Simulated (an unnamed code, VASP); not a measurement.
# C in VASP and in the unnamed code

```
C
1.0
     3.57155    0.00000   -3.57155
     0.00000    3.57155   -3.57155
     3.57155    3.57155    0.00000
C
15
Direct
  0.25000 0.25000 0.25000
  0.25000 0.75000 0.75000
  0.25000 0.75000 0.25000
  0.75000 0.25000 0.75000
  0.75000 0.25000 0.25000
  0.75000 0.75000 0.75000
  0.75000 0.75000 0.25000
  0.12500 0.12500 0.12500
  0.12500 0.12500 0.62500
  0.12500 0.62500 0.12500
  0.15625 0.53125 0.65625
  0.62500 0.12500 0.12500
  0.62500 0.12500 0.62500
  0.62500 0.62500 0.12500
  0.62500 0.62500 0.62500
```

Change from the starting cell: C vacancy; atom 11 moved 0.250 of the way to it and +0.000 Å across, host rigid.

Alike in both runs: task single point; functional PBE; k mesh 6 × 6 × 6; occupations gaussian, width 0.05 eV; no spin polarisation.

```csv
,VASP,unnamed code
version,VASP 6.6.1,unnamed code
potentials or method,"VASP PAW PBE potentials, release 64 (C)","scalar-relativistic, plane waves, PAW"
plane-wave cutoff (eV),520,420
valence electrons in the cell,60,60
```

VASP gave:

* gap on the k mesh at the Fermi level (eV): none
* pressure (GPa): -9.2
* traceless stress, the component that is largest in VASP (GPa): 9.08
* rms of the force components (eV/Å): 1.491

Estimate the unnamed code's values.

gap on the k mesh at the Fermi level (eV): none; pressure (GPa): -10.1; traceless stress, the component that is largest in VASP (GPa): 9.10; rms of the force components (eV/Å): 1.497.

Atom by atom the forces differ by 0.009 eV/Å (rms over components). A gap of «none» marks a metal or a gap that the smearing closes. With one functional, cell and mesh, what is left measures potentials, basis and numerics.

Run times:

- unnamed code: 2.5 s of wall time on 4 threads of an Intel Xeon Platinum 8488C (Sapphire Rapids), started by `dft run input.yaml --threads 4 --pin off --max-ram 8192MiB --backend cpu --events-out ev --progress --plain --runs-dir out`.

Each time is that of a single run on a host shared with other jobs, which can slow it. A time includes anything else that the run computed. The unnamed code was a development build. These times show the scale of the cost.
